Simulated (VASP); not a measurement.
# As in VASP: single point with PBE+D3(BJ)

Aim: the single point of As with PBE+D3(BJ).

Everything below comes from runs of VASP 6.6.1. Logs are shortened: lines on timing, memory, paths and dates and some standing lists are left out, and cuts for length are marked.

## Step 1: The cell of the first run

The cell holds a sheet with vacuum, 2 atoms: a = 3.571 Å, b = 3.571 Å, c = 26.600 Å, α = 90.00°, β = 90.00°, γ = 120.00°.

## Step 2: Single point, PBE+D3(BJ)

INCAR reads:

```
  ALGO = Normal
  DIPOL = 0.5 0.5 0.289
  EDIFF = 1E-6
  ENCUT = 400
  GGA = PE
  GGA_COMPAT = F
  IDIPOL = 3
  ISIF = 2
  ISMEAR = 0
  IVDW = 12
  LASPH = T
  LCHARG = F
  LDIPOL = T
  LREAL = F
  LWAVE = F
  NBANDS = 22
  NELM = 120
  NELMDL = -8
  PREC = Accurate
  SIGMA = 0.03
```

KPOINTS reads:

```
k-points
0
Gamma
  12 12 1
```

POSCAR reads:

```
As
1.0
    3.5708955102      0.0000000000      0.0000000000
   -1.7854477551      3.0924862261      0.0000000000
    0.0000000000      0.0000000000     26.6000000028
As
2
Direct
    0.3333333333      0.6666666667      0.2631908322
    0.6666666667      0.3333333333      0.3157565362
```

Potentials or basis: VASP PAW PBE potentials, release 64 (As_d).

The run is started by

```sh
> cat potpaw_PBE.64/As_d/POTCAR > POTCAR
> mpirun -np 1 vasp_std > vasp.out
```

OUTCAR:

```text
EDIFF = 1E-6
   ENCUT = 400
   GGA = PE
   ISIF = 2
   ISMEAR = 0
   IVDW = 12
   LASPH = T
   LREAL = F
   NELM = 120
   NELMDL = -8
   PREC = Accurate
 IVDW          = 12

 ion  position               nearest neighbor table
   1  0.333  0.667  0.263-   2 2.49   2 2.49   2 2.49
   2  0.667  0.333  0.316-   1 2.49   1 2.49   1 2.49

  LATTYP: Found a hexagonal cell.
 ALAT       =     3.5708955102
 C/A-ratio  =     7.4491118339

  Lattice vectors:

 A1 = (   3.5708955102,   0.0000000000,   0.0000000000)
 A2 = (  -1.7854477551,   3.0924862261,   0.0000000000)
 A3 = (   0.0000000000,   0.0000000000,  26.6000000028)

Analysis of symmetry for initial positions (statically):
=====================================================================
 Subroutine PRICEL returns:
 Original cell was already a primitive cell.

 Routine SETGRP: Setting up the symmetry group for a
 hexagonal supercell.

 Subroutine GETGRP returns: Found 12 space group operations
 (whereof  6 operations were pure point group operations)
 out of a pool of 24 trial point group operations.

The static configuration has the point symmetry C_3v.
 The point group associated with its full space group is D_3d.

Analysis of symmetry for dynamics (positions and initial velocities):
=====================================================================
 Subroutine PRICEL returns:
 Original cell was already a primitive cell.

 Routine SETGRP: Setting up the symmetry group for a
 hexagonal supercell.

 Subroutine GETGRP returns: Found 12 space group operations
 (whereof  6 operations were pure point group operations)
 out of a pool of 24 trial point group operations.

The dynamic configuration has the point symmetry C_3v.
 The point group associated with its full space group is D_3d.

 Subroutine INISYM returns: Found 12 space group operations
 (whereof  6 operations are pure point group operations),
 and found     1 'primitive' translations

----------------------------------------------------------------------------------------

                                     Primitive cell

  volume of cell :     293.7423

  direct lattice vectors                    reciprocal lattice vectors
     3.570895510  0.000000000  0.000000000     0.280041798  0.161682208  0.000000000
    -1.785447755  3.092486226  0.000000000     0.000000000  0.323364415  0.000000000
[... 81 lines left out ...]
   EDIFFG = 0.1E-04   stopping-criterion for IOM
   NSW    =      0    number of steps for IOM
   IBRION =     -1    ionic relax: 0-MD 1-quasi-New 2-CG
   NFREE  =      0    steps in history (QN), initial steepest desc. (CG)
   ISIF   =      2    stress and relaxation
   ISYM   =      2    0-nonsym 1-usesym 2-fastsym
   POTIM  = 0.5000    time-step for ionic-motion
   TEBEG  =    0.0;   TEEND  =   0.0 temperature during run
   PSTRESS=    0.0 pullay stress
   NELECT =      30.0000    total number of electrons
   NUPDOWN=      -1.0000    fix difference up-down
   EMIN   =  10.00;   EMAX   =-10.00  energy-range for DOS
   EFERMI =   0.00;   METHOD = LEGACY
   ISMEAR =     0;   SIGMA  =   0.03  broadening in eV -4-tet -1-fermi 0-gaus
   EFERMI_NEDOS =   21; number of points for ismear=-14 and -15
   IALGO  =     38    algorithm
   IMIX   =      4    mixing-type and parameters
     AMIX     =   0.40;   BMIX     =  1.00
     AMIX_MAG =   1.60;   BMIX_MAG =  1.00
  volume/ion in A,a.u.               =     146.87       991.14
  Fermi-wavevector in a.u.,A,eV,Ry     =   0.765232  1.446079  7.967298  0.585580
  Thomas-Fermi vector in A             =   1.865307
   LORBIT       =      0    0 simple, 1 ext, 2 COOP (PROOUT), +10 PAW based schemes
   GGA     = PE    functional components
   LHFCALC =     F    Hartree Fock is set to
   AEXX    =    0.0000 exact exchange contribution
   IVDW    =    12    specifies the selected vdW correction
   LEPSILON=     F    determine dielectric tensor
   LRPA    =     F    only Hartree local field effects (RPA)
 non-spin polarized calculation
 Gauss-broadening in eV      SIGMA  =   0.03
  energy-cutoff  :      400.00
  volume of cell :      293.74
 maximum number of plane-waves:      5380
 NGX is ok and might be reduce to    24

 dipolmoment           0.000000      0.000000     -0.000003 electrons x Angstroem

 number of electron      30.0000007 magnetization

 dipolmoment           0.000000      0.000000      0.000006 electrons x Angstroem

 Free energy of the ion-electron system (eV)
  ---------------------------------------------------
  ext. energy  EPLUGINS =         0.00000000
  ---------------------------------------------------
  free energy    TOTEN  =        -9.35507080 eV

  energy without entropy =       -9.35507080  energy(sigma->0) =       -9.35507080

 E-fermi :  -3.8844     XC(G=0):  -2.0986

 val. band max:       -4.0803291936   @ k =   0.0000   0.0000   0.0000
 cond. band min:      -2.5304930659   @ k =   0.3333   0.0000   0.0000
 fundamental gap:      1.5498361277
 Fermi energy:        -3.8844479030

 k-point     1 :       0.0000    0.0000    0.0000
  band No.  band energies     occupation
      1     -39.2865      2.00000
      2     -39.2865      2.00000
      3     -39.2463      2.00000
      4     -39.2463      2.00000
      5     -39.1956      2.00000
      6     -39.1708      2.00000
[... 464 lines left out ...]
     21       4.9102      0.00000
     22       5.7280      0.00000

------------------------ aborting loop because EDIFF is reached ----------------------------------------

 vacuum level on the upper side and lower side of the slab       (xc-potential included)        -0.007        -0.007

 Edisp (eV)   -0.42372

 E8    (eV) :    -0.1923

  FORCE on cell =-STRESS in cart. coord.  units (eV):
  Direction    XX          YY          ZZ          XY          YZ          ZX
  --------------------------------------------------------------------------------------
  -------------------------------------------------------------------------------------
  Total      -0.05383    -0.05383    -0.04034     0.00000    -0.00000     0.00000
  in kB      -0.29363    -0.29363    -0.22002     0.00000    -0.00000     0.00000
  external pressure =       -0.27 kB  Pullay stress =        0.00 kB

 VOLUME and BASIS-vectors are now :
 -----------------------------------------------------------------------------
  energy-cutoff  :      400.00
  volume of cell :      293.74
      direct lattice vectors                 reciprocal lattice vectors
     3.570895510  0.000000000  0.000000000     0.280041798  0.161682208  0.000000000
    -1.785447755  3.092486226  0.000000000     0.000000000  0.323364415  0.000000000
     0.000000000  0.000000000 26.600000003     0.000000000  0.000000000  0.037593985

 POSITION                                       TOTAL-FORCE (eV/Angst)
 -----------------------------------------------------------------------------------
     -0.00000      2.06166      7.00088        -0.000000     -0.000000     -0.023286
      1.78545      1.03083      8.39912         0.000000      0.000000      0.023286
 -----------------------------------------------------------------------------------
    total drift:                               -0.000000      0.000001      0.001642

  FREE ENERGIE OF THE ION-ELECTRON SYSTEM (eV)
  ---------------------------------------------------
  free  energy   TOTEN  =        -9.7787956804 eV

  energy  without entropy=       -9.7787956804  energy(sigma->0) =       -9.77879568

 vacuum level on the upper side and lower side of the slab         1.186         1.186
```

OSZICAR:

```text
N       E                     dE             d eps       ncg     rms          rms(c)
DAV:   1     0.219955420605E+03    0.21996E+03   -0.14812E+04  1060   0.287E+03
DAV:   2     0.285817798566E+02   -0.19137E+03   -0.18155E+03   932   0.680E+02
DAV:   3    -0.747981606283E+01   -0.36062E+02   -0.35895E+02  1290   0.147E+02
DAV:   4    -0.929643727845E+01   -0.18166E+01   -0.18150E+01  1118   0.442E+01
[... 13 lines left out ...]
DAV:  18    -0.935505243505E+01   -0.35849E-04   -0.17955E-06   808   0.572E-03    0.610E-04
DAV:  19    -0.935505953475E+01   -0.70997E-05   -0.22564E-07   858   0.447E-03    0.344E-04
DAV:  20    -0.935506654334E+01   -0.70086E-05   -0.18930E-07   742   0.331E-03    0.194E-04
DAV:  21    -0.935507034034E+01   -0.37970E-05   -0.12522E-07   734   0.274E-03    0.990E-05
DAV:  22    -0.935507079695E+01   -0.45661E-06   -0.15100E-08   664   0.202E-03
   1 F= -.97787957E+01 E0= -.97787957E+01  d E =-.717680E-22
```

stdout:

```text
POSCAR found type information on POSCAR As
 POSCAR found :  1 types and       2 ions
 scaLAPACK will be used
 LDA part: xc-table for (Slater+PW92), standard interpolation
 POSCAR, INCAR and KPOINTS ok, starting setup
 FFT: planning ... GRIDC
 FFT: planning ... GRID_SOFT
 FFT: planning ... GRID
 WAVECAR not read
 entering main loop
```

It took 84 s on 1 thread of Intel Xeon Platinum 8488C (Sapphire Rapids), shared host; peak memory 0.32 GiB.

Results:

```yaml
Free_energy: -9.7788 eV
Largest_force: 0.023 eV/Å
Band_gap_on_the_k_mesh: 1.55 eV (least direct gap 2.04 eV)
Dispersion_energy_per_atom: -0.212 eV
```

Forces in eV/Å, atoms in the order of the input:
```
As   0.000  0.000 -0.023
As   0.000  0.000  0.023
```
